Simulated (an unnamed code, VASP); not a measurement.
## One calculation of MoS2, two programs

Contents of INCAR:

```
SYSTEM = MoS2
PREC = Accurate
ENCUT = 520
EDIFF = 1E-7
ISMEAR = -1
SIGMA = 0.05
LREAL = .False.
LASPH = .True.
NELM = 80
ALGO = Normal
ISIF = 2
LWAVE = .False.
LCHARG = .False.
NBANDS = 35
```

KPOINTS

```
Automatic mesh
0
Gamma
  10 10 2
  0 0 0
```

Contents of POSCAR:

```
MoS2
1.0
    3.1845414560      0.0000000000      0.0000000000
   -1.5922707280      2.7578938003      0.0000000000
    0.0000000000      0.0000000000     21.6705347200
Mo S
2 4
Direct
    0.3333333333      0.6666666667      0.8511602300
    0.6666666667      0.3333333333      0.1488397700
    0.6666666667      0.3333333333      0.7796253900
    0.3333333333      0.6666666667      0.0772510000
    0.6666666667      0.3333333333      0.9227490000
    0.3333333333      0.6666666667      0.2203746100
```

Contents of input.yaml:

```yaml
crystal:
  lattice:
    - [3.184541456, 0.0, 0.0]
    - [-1.592270728, 2.7578938003, 0.0]
    - [0.0, 0.0, 21.67053472]
  atoms:
    - { symbol: Mo, position: [0.3333333333, 0.6666666667, 0.85116023] }
    - { symbol: Mo, position: [0.6666666667, 0.3333333333, 0.14883977] }
    - { symbol: S, position: [0.6666666667, 0.3333333333, 0.77962539] }
    - { symbol: S, position: [0.3333333333, 0.6666666667, 0.077251] }
    - { symbol: S, position: [0.6666666667, 0.3333333333, 0.922749] }
    - { symbol: S, position: [0.3333333333, 0.6666666667, 0.22037461] }
kpoints:
  mp_grid: { grid: [10, 10, 2] }
  band_path:
    path:
      - [0.0, 0.0, 0.0]
      - [0.5, 0.0, 0.0]
      - [0.3333333333, 0.3333333333, 0.0]
      - [0.0, 0.0, 0.0]
      - [0.0, 0.0, 0.5]
      - [0.5, 0.0, 0.5]
      - [0.3333333333, 0.3333333333, 0.5]
      - [0.0, 0.0, 0.5]
    npoints: 12
scf:
  occupations: { method: fermi_dirac, width: 0.05 }
hamiltonian:
  xc: lda
  pseudopotentials: { kind: all_electron, lapw: { basis_error: 0.002 } }
output:
  forces: true
  stress: true
  eigenvalues: true
```

Alike in both runs: functional LDA; k mesh 10 × 10 × 2; occupations fermi-dirac, width 0.05 eV; no spin polarisation.

|  | VASP | unnamed code |
| --- | --- | --- |
| version | VASP 6.6.1 | unnamed code |
| potentials or method | VASP PAW LDA potentials, release 64 (Mo_sv, S), cutoff 520 eV | all-electron LAPW, scalar-relativistic |
| task | single point | band structure |

|  | VASP | unnamed code | unnamed code less VASP |
| --- | --- | --- | --- |
| gap on the k mesh at the Fermi level (eV) | 1.37 | 1.36 | -0.008 |
| least direct gap on the mesh (eV) | 1.89 | 1.89 | -0.005 |
| rms of the force components (eV/Å) | 0.153 | 0.159 | +0.0058 |

LDA's correlation is that of Perdew and Zunger in VASP and of Perdew and Wang (1992) in the unnamed code. Atom by atom the forces differ by 0.006 eV/Å (rms over components). The unnamed code ran all-electron here, and VASP with PAW potentials.

Run times:

|  | VASP | unnamed code |
| --- | --- | --- |
| wall time | not given | 66 s |
| run on | 1 core | 4 threads |
| processor | Intel Xeon Platinum 8375C (Ice Lake) | Intel Xeon at 2.5 GHz (Skylake/Cascade Lake) |
| launch command | `mpirun -np 1 vasp_std > vasp.out` | `dft run input.yaml --threads 4 --pin off --max-ram 12288MiB --backend cpu --events-out ev --progress --plain --runs-dir out` |

Each time is that of a single run on a host shared with other jobs, which can slow it. A run may also have computed things that aren't shown. The unnamed code was a development build.
